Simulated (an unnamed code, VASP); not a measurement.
**Two plane-wave programs on ZnCu**

```xyz
2
Lattice="1.9149 -1.9155 0.0000 1.9149 1.9155 0.0000 0.0000 0.0000 3.5495" Properties=species:S:1:pos:R:3 pbc="T T T"
Zn    1.9149    0.0000    1.7747
Cu    0.0000    0.0000    0.0000
```

Alike in both runs: functional PBE; k mesh 22 × 22 × 14; occupations gaussian, width 0.1 eV; no spin polarisation.

The unnamed code relaxed the structure, and its values are those at the end. VASP's run is a single point on that final structure, the one shown.

|  | VASP | unnamed code |
| --- | --- | --- |
| version | VASP 6.6.1 | unnamed code |
| potentials or method | VASP PAW PBE potentials, release 64 (Zn, Cu) | scalar-relativistic, plane waves, PAW |
| plane-wave cutoff (eV) | 520 | 420 |
| valence electrons in the cell | 23 | 31 |

The unnamed code gave:

```
gap on the k mesh at the Fermi level (eV) : none
pressure (GPa)                            : 0.0
```

Task: Which values does VASP return?

Result: gap on the k mesh at the Fermi level (eV): none; pressure (GPa): 0.4.

A gap of «none» marks a metal or a gap that the smearing closes. VASP's potentials hold 23 valence electrons a cell and the unnamed code's 31, so a difference there can come from the potentials and not from the codes.

Time and hardware:

|  | unnamed code | VASP |
| --- | --- | --- |
| wall time | 26 min | not given |
| run on | 1 thread | 1 core |
| processor | not recorded | AMD EPYC 7R43 (Zen 3) |
| launch command | `dft run input.yaml --threads 1 --pin off --max-ram 2560MiB --backend cpu --events-out ev --progress --plain --runs-dir out` | `mpirun -np 1 vasp_std > vasp.out` |

Each time is that of a single run on a host shared with other jobs, which can slow it. The unnamed code's time covers its whole relaxation, of 20 steps. The unnamed code was a development build.
